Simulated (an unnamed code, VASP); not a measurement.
Two plane-wave programs on TiO2

File INCAR:

```
  PREC = Accurate
  ENCUT = 520
  EDIFF = 1E-6
  ISMEAR = 0
  SIGMA = 0.05
  LREAL = F
  LASPH = T
  NELM = 150
  ALGO = Normal
  ISIF = 2
  LWAVE = F
  LCHARG = F
  LMAXMIX = 4
  LDAU = T
  LDAUTYPE = 2
  LDAUL = 2 -1
  LDAUU = 4 0
  LDAUJ = 0 0
  LDAUPRINT = 1
  GGA = PE
  NBANDS = 33
```

The input KPOINTS:

```
Automatic mesh
0
Gamma
  6 6 6
```

POSCAR

```
TiO2
1.0
    2.7694294151     -2.7695063740     -0.0206655901
    2.7694294151      2.7695063740     -0.0206655901
   -2.7318590789      0.0000000000      5.0374958942
Ti O
2 4
Direct
    0.1250069486      0.8749930514      0.2500000000
    0.8749930514      0.1250069486      0.7500000000
    0.3148847788      0.0649080541      0.6297792795
    0.6851152212      0.9350919459      0.3702207205
    0.9350919459      0.6851152212      0.8702207205
    0.0649080541      0.3148847788      0.1297792795
```

Input for the unnamed code:

```yaml
crystal:
  lattice:
    - [2.7694294151, -2.769506374, -0.0206655901]
    - [2.7694294151, 2.769506374, -0.0206655901]
    - [-2.7318590789, 0.0, 5.0374958942]
  atoms:
    - { symbol: Ti, position: [0.1250069486, 0.8749930514, 0.25] }
    - { symbol: Ti, position: [0.8749930514, 0.1250069486, 0.75] }
    - { symbol: O, position: [0.3148847788, 0.0649080541, 0.6297792795] }
    - { symbol: O, position: [0.6851152212, 0.9350919459, 0.3702207205] }
    - { symbol: O, position: [0.9350919459, 0.6851152212, 0.8702207205] }
    - { symbol: O, position: [0.0649080541, 0.3148847788, 0.1297792795] }
basis:
  ecutwfc: 520.0
kpoints:
  mp_grid: { grid: [6, 6, 6] }
hamiltonian:
  xc: pbe
  pseudopotentials: { kind: paw, paw: { folder: soft_1 } }
  hubbard: { sites: [{ species: Ti, l: d, u_eff: 4.0 }] }
scf:
  occupations: { method: gaussian, width: 0.05 }
output:
  forces: true
  stress: true
  eigenvalues: true
```

Alike in both runs: task single point; functional PBE; k mesh 6 × 6 × 6; occupations gaussian, width 0.05 eV; no spin polarisation; Hubbard terms Ti d U = 4.0 eV.

```csv
,VASP,unnamed code
version,VASP 6.6.1,unnamed code
potentials or method,"VASP PAW PBE potentials, release 64 (Ti_sv, O)","scalar-relativistic, plane waves, PAW"
plane-wave cutoff (eV),520,520
valence electrons in the cell,48,48
```

```csv
,VASP,unnamed code,unnamed code less VASP
gap on the k mesh at the Fermi level (eV),2.61,2.64,+0.037
least direct gap on the mesh (eV),2.80,2.82,+0.017
pressure (GPa),0.1,-3.3,-3.45
"traceless stress, the component that is largest in VASP (GPa)",13.60,12.24,-1.365
rms of the force components (eV/Å),1.161,1.037,-0.1244
```

The programs project onto different local orbitals, so the same U acts differently, and such runs can settle in different states. Atom by atom the forces differ by 0.124 eV/Å (rms over components).

Run times:

|  | unnamed code | VASP |
| --- | --- | --- |
| wall time | 8.2 s | not given |
| run on | 4 threads | 1 core |
| processor | Arm Neoverse N1 | AMD EPYC 7R13 |
| launch command | `dft run input.yaml --threads 4 --pin off --max-ram 8192MiB --backend cpu --events-out ev --progress --plain --runs-dir out` | `mpirun -np 1 vasp_std > vasp.out` |

Each run was timed once on a shared host, so it is rough. A time includes anything else that the run computed. The unnamed code was a development build. These times show the scale of the cost.
